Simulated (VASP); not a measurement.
Input of a VASP 6.6.1 run:

INCAR

```
ALGO = Normal
EDIFF = 1E-6
ENCUT = 600
GGA = PE
GGA_COMPAT = False
ISIF = 2
ISMEAR = -1
LASPH = True
LCHARG = False
LREAL = False
LWAVE = False
NBANDS = 14
NELM = 120
PREC = Accurate
SIGMA = 0.08
```

KPOINTS

```
k-points
0
Gamma
  14 14 14
```

The input POSCAR:

```
F
1.0
    0.0000000000      2.3251800558      2.3251800558
    2.3251800558      0.0000000000      2.3251800558
    2.3251800558      2.3251800558      0.0000000000
F
2
Direct
   -0.1250000000     -0.1250000000     -0.1250000000
    0.1250000000      0.1250000000      0.1250000000
```

Potentials or basis: VASP PAW PBE potentials, release 64 (F).

Command:

```console
$ cat potpaw_PBE.64/F/POTCAR > POTCAR
$ mpirun -np 1 vasp_std > vasp.out
```

Task: What does it give for the band gap on the k mesh?

Result: Zero (bands 7 and 8 overlap by 1.23 eV).

Task: Estimate the pressure.

Result: 7.7 GPa.

Caveat: the cell stands under pressure.

Cost: the PBE single point behind this (2 atoms in its input) took 36 s of wall time on one MPI rank of Intel Xeon 8481C. The host was shared with other jobs.
